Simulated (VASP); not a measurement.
Crystal: ZrTi3C4.

```
Zr Ti C
1.0
     3.39794   -4.80541    0.00000
     3.39794    4.80541    0.00000
     0.00000    0.00000    3.39794
Zr Ti C
1 3 4
Direct
  0.50000 0.50000 0.00000
  0.00000 0.00000 0.00000
  0.00000 0.50000 0.50000
  0.50000 0.00000 0.50000
  0.75000 0.25000 0.00000
  0.25000 0.75000 0.00000
  0.75000 0.75000 0.50000
  0.25000 0.25000 0.50000
```

| Property | Result |
| --- | --- |
| Program | VASP 6.6.1 |
| Task | relaxation of cell and atoms |
| Functional | PBE |
| Potentials or basis | VASP PAW PBE potentials, release 64 (Zr_sv, Ti_sv, C) |
| Cutoff | 600 eV |
| k mesh | 4 × 4 × 6 |
| Occupations | gaussian, width 0.1 eV |
| Spin | no spin polarisation |

At the start: pressure -34.3 GPa; volume 13.87 Å³/atom.

How do energy, volume and symmetry change on relaxing?

Over 9 steps the energy falls by 399.0 meV/atom and the volume is 10.93 Å³/atom (-21.2 %); space group Cmmm (No. 65, to 0.1 Å) before and after.

Step by step:
| step | energy change (eV) | largest force (eV/Å) | pressure (GPa) | volume (Å³) |
| --- | --- | --- | --- | --- |
| 1 | 0.0000 | 0.7128 | -34.25 | 110.97 |
| 2 | 0.7664 | 1.8526 | 84.74 | 69.83 |
| 3 | -3.0721 | 1.2911 | -1.98 | 88.50 |
| 4 | -3.0792 | 1.3111 | 0.00 | 87.75 |
| 5 | -3.0792 | 1.3229 | 1.16 | 87.32 |
| 6 | -3.1891 | 0.0640 | 1.37 | 86.92 |
| 7 | -3.1896 | 0.0247 | 1.39 | 86.94 |
| 8 | -3.1890 | 0.0093 | -1.54 | 88.01 |
| 9 | -3.1918 | 0.0082 | 0.00 | 87.44 |

Final structure:
```
Zr Ti C
1.0
     3.13648   -4.42855    0.00000
     3.13648    4.42855    0.00000
     0.00000    0.00000    3.14761
Zr Ti C
1 3 4
Direct
  0.50000 0.50000 0.00000
  0.00000 0.00000 0.00000
  0.00000 0.50000 0.50000
  0.50000 0.00000 0.50000
  0.75569 0.24431 0.00000
  0.24431 0.75569 0.00000
  0.76118 0.76118 0.50000
  0.23882 0.23882 0.50000
```

Caveat: the volume moved by over 15 % at a fixed basis, so the end points are rough.

The PBE cell relaxation behind this (8 atoms in its input) took 19 min (wall time) on one MPI rank of Intel Xeon Platinum 8375C (Ice Lake). Launch command: `mpirun -np 1 vasp_std > vasp.out`. The host was shared with other jobs, which can slow a run.
